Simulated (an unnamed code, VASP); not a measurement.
Al2Ru in VASP and in the unnamed code

```
Al Ru
1.0
     0.00000    4.02392    4.42379
     2.16578    0.00000    4.42379
     2.16578    4.02392    0.00000
Al Ru
4 2
Cartesian
  1.0829 0.6350 2.2119
  1.0829 3.3889 2.2119
  2.1658 1.3770 4.4238
  2.1658 6.6708 4.4238
  3.2487 6.0359 6.6357
  2.1658 4.0239 4.4238
```

Change from the starting cell: volume 12.851 Å^3 an atom, stretch along a over the lengths across it, relative to the relaxed cell 0.9135.

Alike in both runs: task single point; functional LDA; k mesh 10 × 10 × 10; occupations gaussian, width 0.03 eV; no spin polarisation.

|  | VASP | unnamed code |
| --- | --- | --- |
| version | VASP 6.6.1 | unnamed code |
| potentials or method | VASP PAW LDA potentials, release 64 (Al, Ru_pv) | scalar-relativistic, plane waves, PAW |
| plane-wave cutoff (eV) | 520 | 420 |
| valence electrons in the cell | 40 | 44 |

```csv
,VASP,unnamed code,unnamed code less VASP
gap on the k mesh at the Fermi level (eV),none,none,-
pressure (GPa),10.8,10.3,-0.57
"traceless stress, the component that is largest in VASP (GPa)",19.64,19.58,-0.061
rms of the force components (eV/Å),0.199,0.197,-0.0011
```

The unnamed code warns that its potentials were made for another functional, while VASP's fit it. LDA's correlation is that of Perdew and Zunger in VASP and of Perdew and Wang (1992) in the unnamed code. Atom by atom the forces differ by 0.001 eV/Å (rms over components). A gap of «none» marks a metal or a gap that the smearing closes. VASP's potentials hold 40 valence electrons a cell and the unnamed code's 44, so a difference there can come from the potentials and not from the codes.

Time and hardware:

|  | VASP | unnamed code |
| --- | --- | --- |
| wall time | not given | 17 s |
| run on | 1 core | 4 threads |
| processor | Intel Xeon 6975P-C (Granite Rapids) | Arm Neoverse N1 |
| launch command | `mpirun -np 1 vasp_std > vasp.out` | `dft run input.yaml --threads 4 --pin off --max-ram 8192MiB --backend cpu --events-out ev --progress --plain --runs-dir out` |

Each time is that of a single run on a shared host, so it is rough. A time includes anything else that the run computed. The unnamed code was a development build. These times show the scale of the cost.
